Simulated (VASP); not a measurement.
H22CO12, 35 atoms in the cell. The cell holds a disordered packing, 35 atoms: a = 6.887 Å, b = 6.887 Å, c = 6.887 Å, α = 90.00°, β = 90.00°, γ = 90.00°. 

```yaml
Program: VASP 6.6.1
Task: single point
Functional: PBE
Dispersion: D3(BJ)
Potentials_or_basis: VASP PAW PBE potentials, release 64 (O, H, C)
Cutoff: 520 eV
k_mesh: 1 × 1 × 1
Occupations: fermi-dirac, width 0.02 eV
Spin: no spin polarisation
Dipole_correction: no
Further_INCAR_settings: LREAL = Auto; ALGO = Normal; EDIFF = 1e-06; NBANDS = 72
```

Potentials or basis: VASP PAW PBE potentials, release 64 (O, H, C).

Launch:

```console
$ cat potpaw_PBE.64/O/POTCAR potpaw_PBE.64/H/POTCAR potpaw_PBE.64/C/POTCAR > POTCAR
$ mpirun -np 1 vasp_gam > vasp.out
```

Hardware: 1 thread of Intel(R) Xeon(R) Processor (Emerald Rapids), with other jobs on the host.

Q: Estimate the wall time of this run.

A: Wall time 53 s on 1 thread of Intel(R) Xeon(R) Processor (Emerald Rapids), on a shared host, peak memory 0.35 GiB. Counts: scf iterations 15, k points 1.
